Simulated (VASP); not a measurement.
Set up this calculation in VASP 6.6.1, as the native input.

```yaml
Task: single point
Functional: PBEsol
Potentials_or_basis: VASP PAW PBE potentials, release 64 (Pa, Sb)
Cutoff: 520 eV
k_mesh: 10 × 10 × 8
Occupations: gaussian, width 0.05 eV
Spin: collinear spin
Starting_moments: "[0.08, 0.0] μB"
Dipole_correction: no
Further_INCAR_settings: ALGO = Normal; EDIFF = 1e-06; NBANDS = 20
```

The structure of PaSb lies in POSCAR:

```
PaSb
1.0
    3.8648951110      0.0000000000      0.0000000000
   -1.9324475555      3.3470973491      0.0000000000
    0.0000000000      0.0000000000      4.2395327404
Pa Sb
1 1
Direct
    0.0000000000      0.0000000000      0.0000000000
    0.6666666667      0.3333333333      0.5000000000
```

These files were run (other wordings do the same):

INCAR

```
PREC     = Accurate       # precision mode
ENCUT    = 520            # plane-wave cutoff, eV
EDIFF    = 1E-6           # SCF threshold, eV
ISMEAR   = 0              # smearing method
SIGMA    = 0.05           # smearing width, eV
LREAL    = F              # projectors in reciprocal space
LASPH    = T              # aspherical terms in the spheres
NELM     = 150            # most SCF steps
ALGO     = Normal         # electronic algorithm
ISIF     = 2              # what is computed and relaxed
LWAVE    = F              # write WAVECAR
LCHARG   = F              # write CHGCAR
ISPIN    = 2              # spin polarisation
MAGMOM   = 0.08 0         # initial moments
LORBIT   = 11             # projections on sites
LMAXMIX  = 6              # l up to which the mixer works
GGA      = PS             # functional
NBANDS   = 20             # bands
```

KPOINTS

```
Automatic mesh
0
Gamma
  10 10 8
```

Potentials or basis: VASP PAW PBE potentials, release 64 (Pa, Sb).

Command:

```console
$ cat potpaw_PBE.64/Pa/POTCAR potpaw_PBE.64/Sb/POTCAR > POTCAR
$ mpirun -np 1 vasp_std > vasp.out
```

Results of the run:

* Pressure: 0.1 GPa
* Net moment: 0.21 μB per cell
* Site moments: Pa +0.18; Sb -0.00 μB
* Valence electrons inside the program's atomic spheres: Pa 10.58; Sb 2.59

Caveat: a moment this small can come from the mesh or the smearing; the PAW data sets were made with another functional, which shifts forces and pressure a little.

Run time: 100 s on 1 thread of Intel(R) Xeon(R) 6975P-C (Granite Rapids) (shared host), peak memory 0.3 GiB.
